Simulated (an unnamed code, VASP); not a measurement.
Two plane-wave programs on Mg3GePd

```xyz
10
Lattice="6.2282 0.0000 0.0000 -3.1141 5.3938 0.0000 0.0000 0.0000 5.3211" Properties=species:S:1:pos:R:3 pbc="T T T"
Mg    0.0000    1.5750    1.3303
Mg    4.8643    0.7875    3.9908
Mg    3.1141    3.8188    3.9908
Mg   -1.7501    4.6063    1.3303
Mg    1.7501    4.6063    1.3303
Mg    1.3640    0.7875    3.9908
Ge    0.0000    3.5959    3.9908
Ge    3.1141    1.7979    1.3303
Pd    0.0000    0.0000    2.6606
Pd    0.0000    0.0000    0.0000
```

Alike in both runs: task relaxation of cell and atoms; functional PBE; k mesh 3 × 3 × 4; occupations gaussian, width 0.1 eV; no spin polarisation.

|  | VASP | unnamed code |
| --- | --- | --- |
| version | VASP 6.6.1 | unnamed code |
| potentials or method | VASP PAW PBE potentials, release 64 (Mg, Ge_d, Pd), cutoff 600 eV | scalar-relativistic, plane waves, PAW |
| valence electrons in the cell | 60 | 124 |

The unnamed code gave:

- gap on the k mesh at the Fermi level, each at its own relaxed structure (eV): none
- relaxed volume (Å³/atom): 21.33
- relaxed cell length with the largest relative difference (Å): 5.209

Question: Which values does VASP return?

Answer: gap on the k mesh at the Fermi level, each at its own relaxed structure (eV): none; relaxed volume (Å³/atom): 21.33; relaxed cell length with the largest relative difference (Å): 5.198.

A gap of «none» marks a metal or a gap that the smearing closes. VASP's potentials hold 60 valence electrons a cell and the unnamed code's 124, so a difference there can come from the potentials and not from the codes.

The k mesh is coarse, so the values compare programs but aren't converged. Noted on VASP's run: the volume moved by over 15 %.

Cost of the runs:

|  | VASP | unnamed code |
| --- | --- | --- |
| wall time | not given | 54 s |
| run on | 1 core | 1 thread |
| processor | Intel Xeon Platinum 8488C (Sapphire Rapids) | Arm Neoverse V2 |
| launch command | `mpirun -np 1 vasp_std > vasp.out` | `dft run input.yaml --threads 1 --pin off --max-ram 2560MiB --backend cpu --events-out ev --progress --plain --runs-dir out` |

Each time is that of a single run on a host shared with other jobs, which can slow it. The unnamed code's time covers its whole relaxation, of 7 steps. The unnamed code was a development build.
